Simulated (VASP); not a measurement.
# SnO (P1) in VASP: notebook

The runs below take SnO through single point, with LDA.

Everything below comes from runs of VASP 6.6.1. Logs are shortened: lines on timing, memory, paths and dates and some standing lists are left out, and cuts for length are marked.

### 1 The cell of the first run

The typed cell holds 4 atoms: a = 3.355 Å, b = 5.674 Å, c = 4.222 Å, α = 90.00°, β = 90.00°, γ = 90.00°.

### 2 Single point, LDA (atom 1 (Sn) moved by (-0.450, -0.225) A along [1 1 0] and z)

Contents of INCAR:

```
SYSTEM = SnO
ALGO     = Normal         ! electronic algorithm
EDIFF    = 1E-6           ! SCF threshold, eV
ENCUT    = 520            ! plane-wave cutoff, eV
GGA      = CA             ! functional
ISIF     = 2              ! what is computed and relaxed
ISMEAR   = 0              ! smearing method
LASPH    = .TRUE.         ! aspherical terms in the spheres
LCHARG   = .FALSE.        ! write CHGCAR
LREAL    = .FALSE.        ! projectors in reciprocal space
LWAVE    = .FALSE.        ! write WAVECAR
NBANDS   = 28             ! bands
NELM     = 80             ! most SCF steps
PREC     = Accurate       ! precision mode
SIGMA    = 0.05           ! smearing width, eV
```

Contents of KPOINTS:

```
k-points
0
G
  8 6 6
  0 0 0
```

Contents of POSCAR:

```
SnO
1.0
    3.3550050000      0.0000000000      0.0000000000
    0.0000000000      5.6741040000      0.0000000000
    0.0000000000      0.0000000000      4.2219700000
Sn O
2 2
Direct
   -0.0948427950      0.1758300047      0.4598513428
    0.5000000000      0.7680910000      0.0131440000
    0.0000000000      0.8912500000      0.7368570000
    0.5000000000      0.1087500000      0.2368570000
```

Potentials or basis: VASP PAW LDA potentials, release 64 (Sn_d, O).

Launch:

```
> cat potpaw_LDA.64/Sn_d/POTCAR potpaw_LDA.64/O/POTCAR > POTCAR
> mpirun -np 1 vasp_std > vasp.out
```

OUTCAR:

```text
SYSTEM = SnO
   EDIFF = 1E-6
   ENCUT = 520
   GGA = CA
   ISIF = 2
   ISMEAR = 0
   LASPH = .TRUE.
   LREAL = .FALSE.
   NELM = 80
   PREC = Accurate

 ion  position               nearest neighbor table
   1  0.905  0.176  0.460-   4 1.70   3 2.02   4 2.24   2 3.28   2 3.56   2 3.59
   2  0.500  0.768  0.013-   4 2.15   3 2.16   3 2.16   1 3.28   1 3.56   1 3.59
   3  0.000  0.891  0.737-   1 2.02   2 2.16   2 2.16
   4  0.500  0.109  0.237-   1 1.70   2 2.15   1 2.24

  LATTYP: Found a simple orthorhombic cell.
 ALAT       =     3.3550050000
 B/A-ratio  =     1.2584094510
 C/A-ratio  =     1.6912356315

  Lattice vectors:

 A1 = (  -3.3550050000,   0.0000000000,   0.0000000000)
 A2 = (   0.0000000000,   0.0000000000,   4.2219700000)
 A3 = (   0.0000000000,   5.6741040000,   0.0000000000)

Analysis of symmetry for initial positions (statically):
=====================================================================
 Subroutine PRICEL returns:
 Original cell was already a primitive cell.

 Routine SETGRP: Setting up the symmetry group for a
 simple orthorhombic supercell.

 Subroutine GETGRP returns: Found  1 space group operations
 (whereof  1 operations were pure point group operations)
 out of a pool of  8 trial point group operations.

The static configuration has the point symmetry C_1 .

Analysis of symmetry for dynamics (positions and initial velocities):
=====================================================================
 Subroutine PRICEL returns:
 Original cell was already a primitive cell.

 Routine SETGRP: Setting up the symmetry group for a
 simple orthorhombic supercell.

 Subroutine GETGRP returns: Found  1 space group operations
 (whereof  1 operations were pure point group operations)
 out of a pool of  8 trial point group operations.

The dynamic configuration has the point symmetry C_1 .

 Subroutine INISYM returns: Found  1 space group operations
 (whereof  1 operations are pure point group operations),
 and found     1 'primitive' translations

----------------------------------------------------------------------------------------

                                     Primitive cell

  volume of cell :      80.3722

  direct lattice vectors                    reciprocal lattice vectors
     3.355005000  0.000000000  0.000000000     0.298062149  0.000000000  0.000000000
     0.000000000  5.674104000  0.000000000     0.000000000  0.176239279  0.000000000
     0.000000000  0.000000000  4.221970000     0.000000000  0.000000000  0.236856254

  length of vectors
     3.355005000  5.674104000  4.221970000     0.298062149  0.176239279  0.236856254

  position of ions in fractional coordinates (direct lattice)
     0.905157205  0.175830005  0.459851343
     0.500000000  0.768091000  0.013144000
     0.000000000  0.891250000  0.736857000
     0.500000000  0.108750000  0.236857000

  ion indices of the primitive-cell ions
   primitive index   ion index
                 1           1
                 2           2
                 3           3
                 4           4

----------------------------------------------------------------------------------------

 KPOINTS: k-points

Automatic generation of k-mesh.
 Grid dimensions read from file:
 generate k-points for:    8    6    6

 Generating k-lattice:

  Cartesian coordinates                     Fractional coordinates (reciprocal lattice)
     0.037257769  0.000000000  0.000000000     0.125000000  0.000000000  0.000000000
     0.000000000  0.029373213  0.000000000     0.000000000  0.166666667  0.000000000
     0.000000000  0.000000000  0.039476042     0.000000000  0.000000000  0.166666667

  Length of vectors
     0.037257769  0.029373213  0.039476042

  Shift w.r.t. Gamma in fractional coordinates (k-lattice)
     0.000000000  0.000000000  0.000000000

 Subroutine IBZKPT returns following result:
 ===========================================

 Found    148 irreducible k-points:

 Following reciprocal coordinates:
            Coordinates               Weight
  0.000000  0.000000  0.000000      1.000000
  0.125000  0.000000  0.000000      2.000000
  0.250000  0.000000  0.000000      2.000000
  0.375000  0.000000  0.000000      2.000000
  0.500000  0.000000  0.000000      1.000000
  0.000000  0.166667  0.000000      2.000000
[... 16 lines left out ...]
  0.125000  0.500000  0.000000      2.000000
  0.250000  0.500000  0.000000      2.000000
 [... further k-points ...]
   k-points           NKPTS =    148   k-points in BZ     NKDIM =    148   number of bands    NBANDS=     28
   number of dos      NEDOS =    301   number of ions     NIONS =      4
   total plane-waves  NPLWV =  37632
   dimension x,y,z NGX =    28 NGY =   42 NGZ =   32
   dimension x,y,z NGXF=    56 NGYF=   84 NGZF=   64
   ions per type =               2   2
   NGX,Y,Z   is equivalent  to a cutoff of  13.87, 12.31, 12.60 a.u.
   NGXF,Y,Z  is equivalent  to a cutoff of  27.75, 24.61, 25.20 a.u.
 SYSTEM =  SnO
   PREC   = accura    normal or accurate (medium, high low for compatibility)
   ISTART =      0    job   : 0-new  1-cont  2-samecut
   ICHARG =      2    charge: 1-file 2-atom 10-const
   ISPIN  =      1    spin polarized calculation?
   LNONCOLLINEAR =      F non collinear calculations
   LSORBIT =      F    spin-orbit coupling
   LASPH  =      T    aspherical Exc in radial PAW
   ENCUT  =  520.0 eV  38.22 Ry    6.18 a.u.   6.24 10.55  7.85*2*pi/ulx,y,z
   NELM   =     80;   NELMIN=  2; NELMDL= -5     # of ELM steps
   EDIFF  = 0.1E-05   stopping-criterion for ELM
   LREAL  =      F    real-space projection
[... 7 lines left out ...]
   TEBEG  =    0.0;   TEEND  =   0.0 temperature during run
   PSTRESS=    0.0 pullay stress
   NELECT =      40.0000    total number of electrons
   NUPDOWN=      -1.0000    fix difference up-down
   EMIN   =  10.00;   EMAX   =-10.00  energy-range for DOS
   EFERMI =   0.00;   METHOD = LEGACY
   ISMEAR =     0;   SIGMA  =   0.05  broadening in eV -4-tet -1-fermi 0-gaus
   EFERMI_NEDOS =   21; number of points for ismear=-14 and -15
   IALGO  =     38    algorithm
   IMIX   =      4    mixing-type and parameters
     AMIX     =   0.40;   BMIX     =  1.00
     AMIX_MAG =   1.60;   BMIX_MAG =  1.00
  volume/ion in A,a.u.               =      20.09       135.59
  Fermi-wavevector in a.u.,A,eV,Ry     =   1.297357  2.451650 22.900458  1.683136
  Thomas-Fermi vector in A             =   2.428755
   LORBIT       =      0    0 simple, 1 ext, 2 COOP (PROOUT), +10 PAW based schemes
   GGA     = CA    functional components
   LHFCALC =     F    Hartree Fock is set to
   AEXX    =    0.0000 exact exchange contribution
   IVDW    =     0    specifies the selected vdW correction
   LEPSILON=     F    determine dielectric tensor
   LRPA    =     F    only Hartree local field effects (RPA)
 non-spin polarized calculation
 Gauss-broadening in eV      SIGMA  =   0.05
  energy-cutoff  :      520.00
  volume of cell :       80.37
 maximum number of plane-waves:      2178
 NGX is ok and might be reduce to    28

 number of electron      39.9999995 magnetization

 Free energy of the ion-electron system (eV)
  ---------------------------------------------------
  ext. energy  EPLUGINS =         0.00000000
  ---------------------------------------------------
  free energy    TOTEN  =       -23.13249292 eV

  energy without entropy =      -23.13249292  energy(sigma->0) =      -23.13249292

 E-fermi :   5.2765     XC(G=0):  -9.8319

 val. band max:        5.0675990214   @ k =   0.5000  -0.3333   0.3333
 cond. band min:       5.9953899114   @ k =   0.5000  -0.3333   0.1667
 fundamental gap:      0.9277908900
 Fermi energy:         5.2764673365

 k-point     1 :       0.0000    0.0000    0.0000
  band No.  band energies     occupation
      1     -17.8592      2.00000
      2     -16.5600      2.00000
      3     -16.3187      2.00000
      4     -16.3140      2.00000
      5     -16.2403      2.00000
      6     -16.2297      2.00000
[... 20 lines left out ...]
     27      13.2746      0.00000
     28      14.3865      0.00000

 k-point     2 :       0.1250    0.0000    0.0000
  band No.  band energies     occupation
      1     -17.8575      2.00000
      2     -16.5681      2.00000
      3     -16.3404      2.00000
      4     -16.3025      2.00000
      5     -16.2466      2.00000
      6     -16.2348      2.00000
[... 20 lines left out ...]
     27      13.0006      0.00000
     28      14.2968      0.00000

 k-point     3 :       0.2500    0.0000    0.0000
  band No.  band energies     occupation
      1     -17.8585      2.00000
      2     -16.6241      2.00000
      3     -16.3348      2.00000
      4     -16.2899      2.00000
      5     -16.2726      2.00000
      6     -16.2199      2.00000
[... 20 lines left out ...]
     27      12.7689      0.00000
     28      13.8873      0.00000

 k-point     4 :       0.3750    0.0000    0.0000
  band No.  band energies     occupation
      1     -17.8662      2.00000
      2     -16.6977      2.00000
      3     -16.3096      2.00000
      4     -16.2938      2.00000
      5     -16.2775      2.00000
      6     -16.1934      2.00000
[... 578 lines left out ...]
     27      14.4368      0.00000
     28      15.1111      0.00000

 k-point    23 :       0.1250    0.5000    0.0000
  band No.  band energies     occupation
      1     -17.8562      2.00000
      2     -16.5681      2.00000
      3     -16.3408      2.00000
      4     -16.3018      2.00000
      5     -16.2473      2.00000
      6     -16.2332      2.00000
[... 20 lines left out ...]
     27      14.1733      0.00000
     28      14.4697      0.00000

 k-point    24 :       0.2500    0.5000    0.0000
  band No.  band energies     occupation
      1     -17.8576      2.00000
      2     -16.6252      2.00000
      3     -16.3349      2.00000
      4     -16.2895      2.00000
      5     -16.2734      2.00000
      6     -16.2188      2.00000
[... 20 lines left out ...]
     27      13.2658      0.00000
     28      14.2838      0.00000

 [... further k-points ...]

------------------------ aborting loop because EDIFF is reached ----------------------------------------

  FORCE on cell =-STRESS in cart. coord.  units (eV):
  Direction    XX          YY          ZZ          XY          YZ          ZX
  --------------------------------------------------------------------------------------
  -------------------------------------------------------------------------------------
  Total       11.0983574      3.9558952      6.6440683      3.8198693      2.5928365      7.9614500
  in kB      221.2400163     78.8587251    132.4460667     76.1471192     51.6868550    158.7073888
  external PRESSURE =     144.1816027 kB  Pullay stress =       0.0000000 kB

 VOLUME and BASIS-vectors are now :
 -----------------------------------------------------------------------------
  energy-cutoff  :      520.00
  volume of cell :       80.37
      direct lattice vectors                 reciprocal lattice vectors
     3.355005000  0.000000000  0.000000000     0.298062149  0.000000000  0.000000000
     0.000000000  5.674104000  0.000000000     0.000000000  0.176239279  0.000000000
     0.000000000  0.000000000  4.221970000     0.000000000  0.000000000  0.236856254

 POSITION                                       TOTAL-FORCE (eV/Angst)
 -----------------------------------------------------------------------------------
      3.03681      0.99768      1.94148         8.688945      5.751812      6.504987
      1.67750      4.35823      0.05549        -0.196877     -0.748894     -0.514046
      0.00000      5.05705      3.11099        -0.152364     -1.113603      0.490920
      1.67750      0.61706      1.00000        -8.339703     -3.889314     -6.481861
 -----------------------------------------------------------------------------------
    total drift:                                0.000230      0.000029     -0.000203

  FREE ENERGIE OF THE ION-ELECTRON SYSTEM (eV)
  ---------------------------------------------------
  free  energy   TOTEN  =       -23.1324929224 eV

  energy  without entropy=      -23.1324929224  energy(sigma->0) =      -23.13249292
```

Run time: 5.1 min. Hardware: 1 thread of Intel Xeon 8259CL, shared host; peak memory 0.36 GiB.

Results:

* Free energy: -23.1325 eV
* Pressure: 14.4 GPa
* Largest force: 12.284 eV/Å
* Band gap on the k mesh: 0.93 eV (least direct gap 1.12 eV)

Forces in eV/Å, atoms in the order of the input:
```
Sn   8.689  5.752  6.505
Sn  -0.197 -0.749 -0.514
O   -0.152 -1.114  0.491
O   -8.340 -3.889 -6.482
```

Levels at points of the mesh, in eV from the valence-band top:
```
           k point  band 17  band 18  band 19  band 20  band 21  band 22  band 23  band 24
(0.00, 0.00, 0.00)    -4.44    -3.85    -3.21    -0.09     1.71     2.56     4.72     6.24
(0.50, 0.00, 0.00)    -4.23    -3.50    -1.89    -0.62     1.43     3.18     4.72     5.45
(0.00, 0.50, 0.00)    -4.28    -3.87    -2.80    -1.43     2.22     3.63     3.95     5.02
(0.50, 0.50, 0.00)    -4.25    -3.56    -1.58    -0.43     0.98     2.39     5.42     5.95
(0.00, 0.00, 0.50)    -4.19    -3.90    -2.60    -1.45     1.79     2.06     4.09     5.04
(0.50, 0.00, 0.50)    -4.56    -3.79    -1.91    -0.33     1.76     2.48     4.21     4.83
(0.00, 0.50, 0.50)    -4.18    -3.82    -2.41    -1.02     1.03     1.79     4.58     6.08
(0.50, 0.50, 0.50)    -4.74    -3.94    -1.41    -0.06     2.22     2.60     3.97     4.32
```

Caveat: the cell differs from its parent crystal (atom 1 (Sn) moved by (-0.450, -0.225) A along [1 1 0] and z); the stress differs along the axes, from 8 to 22 GPa; spin-orbit coupling is left out, which moves the levels of the heavy elements; forces of over 1 eV/Å act on the atoms, so gaps and moduli don't describe the material at rest. A k mesh can miss the band edges.

### 3 Single point, LDA (atom 1 (Sn) moved by (-0.450, +0.225) A along [1 1 0] and z)

Contents of INCAR:

```
SYSTEM = SnO
ALGO = Normal
EDIFF = 1E-7
ENCUT = 520
GGA = CA
ISIF = 2
ISMEAR = 0
LASPH = .True.
LCHARG = .False.
LREAL = .False.
LWAVE = .False.
NBANDS = 28
NELM = 80
PREC = Accurate
SIGMA = 0.05
```

Contents of KPOINTS:

```
k-points
0
Gamma
  8 6 6
  0 0 0
```

POSCAR, as its differences from that of step 2:

```diff
@@ -8,3 +8,3 @@
 Direct
-   -0.0948427950      0.1758300047      0.4598513428
+   -0.0948427950      0.1758300047      0.5664366572
     0.5000000000      0.7680910000      0.0131440000
```

Potentials or basis: VASP PAW LDA potentials, release 64 (Sn_d, O).

Launch:

```
> cat potpaw_LDA.64/Sn_d/POTCAR potpaw_LDA.64/O/POTCAR > POTCAR
> mpirun -np 1 vasp_std > vasp.out
```

Run time: 5.4 min. Hardware: 1 thread of Intel Xeon 8259CL, shared host; peak memory 0.36 GiB.

The run converged. Its results:

| Property | Result |
| --- | --- |
| Free energy | -23.9751 eV |
| Pressure | 8.0 GPa |
| Largest force | 7.797 eV/Å |
| Band gap on the k mesh | 1.35 eV (least direct gap 1.57 eV) |

Forces on the atoms (eV/Å):
```
Sn   0.616  7.474 -2.134
Sn  -0.196 -0.393  0.688
O    0.764 -5.698  2.218
O   -1.184 -1.383 -0.771
```

Stress tensor (GPa, compression positive):
```
 0.67 -0.78  4.39
-0.78 18.98 -9.80
 4.39 -9.80  4.49
```

Levels at points of the mesh, in eV from the valence-band top:
```tsv
k point	band 16	band 17	band 18	band 19	band 20	band 21	band 22	band 23	band 24	band 25
(0.00, 0.00, 0.00)	-4.71	-4.30	-2.82	-2.44	-0.10	2.57	2.98	5.65	6.55	7.47
(0.50, 0.00, 0.00)	-4.53	-3.83	-2.81	-1.63	-0.33	1.94	2.19	5.25	5.93	6.35
(0.00, 0.50, 0.00)	-4.64	-4.04	-2.64	-2.10	-1.27	2.75	4.14	4.52	5.65	7.07
(0.50, 0.50, 0.00)	-4.55	-3.86	-2.93	-1.18	-0.16	1.50	1.94	5.64	6.15	6.92
(0.00, 0.00, 0.50)	-4.12	-3.24	-2.86	-2.26	-1.30	1.98	3.08	4.50	5.87	7.38
(0.50, 0.00, 0.50)	-4.24	-3.77	-3.49	-1.32	-0.53	2.29	2.68	3.72	5.44	6.27
(0.00, 0.50, 0.50)	-3.95	-3.11	-2.83	-2.02	-0.80	1.43	2.24	5.48	6.87	7.22
(0.50, 0.50, 0.50)	-4.39	-4.00	-3.65	-0.77	-0.01	2.15	2.63	4.13	5.16	5.69
```

Caveat: the cell differs from its parent crystal (atom 1 (Sn) moved by (-0.450, +0.225) A along [1 1 0] and z); the stress differs along the axes, from 1 to 19 GPa; spin-orbit coupling is left out, which moves the levels of the heavy elements; forces of over 1 eV/Å act on the atoms, so gaps and moduli don't describe the material at rest.

(Continued in part 2 of 3.)
